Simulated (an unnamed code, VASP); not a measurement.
## Two plane-wave programs on TiH5

```
Ti H
1.0
    -1.86781    1.86781    2.30966
     1.86781   -1.86781    2.30966
     1.86781    1.86781   -2.30966
Ti H
1 5
Direct
  0.50000 0.50000 0.00000
  0.75000 0.25000 0.50000
  0.25000 0.75000 0.50000
  0.50000 0.00000 0.50000
  0.00000 0.50000 0.50000
  0.00000 0.00000 0.00000
```

Alike in both runs: functional PBE; k mesh 14 × 14 × 14; occupations gaussian, width 0.1 eV; no spin polarisation.

The unnamed code relaxed the structure, and its values are those at the end. VASP's run is a single point on that final structure, the one shown.

```csv
,VASP,unnamed code
version,VASP 6.6.1,unnamed code
potentials or method,"VASP PAW PBE potentials, release 64 (Ti_sv, H)","scalar-relativistic, plane waves, PAW"
plane-wave cutoff (eV),520,420
valence electrons in the cell,17,17
```

|  | VASP | unnamed code | unnamed code less VASP |
| --- | --- | --- | --- |
| gap on the k mesh at the Fermi level (eV) | none | none | - |
| pressure (GPa) | -0.2 | 0.0 | +0.20 |

A gap of «none» marks a metal or a gap that the smearing closes.

Cost of the runs:

|  | unnamed code | VASP |
| --- | --- | --- |
| wall time | 32 s | not given |
| run on | 1 thread | 1 core |
| processor | Arm Neoverse V1 | Intel Xeon Platinum 8375C (Ice Lake) |
| launch command | `dft run input.yaml --threads 1 --pin off --max-ram 2560MiB --backend cpu --events-out ev --progress --plain --runs-dir out` | `mpirun -np 1 vasp_std > vasp.out` |

Each time is that of a single run on a shared host, so it is rough. The unnamed code's time covers its whole relaxation, of 5 steps. The unnamed code was a development build. These times show the scale of the cost.
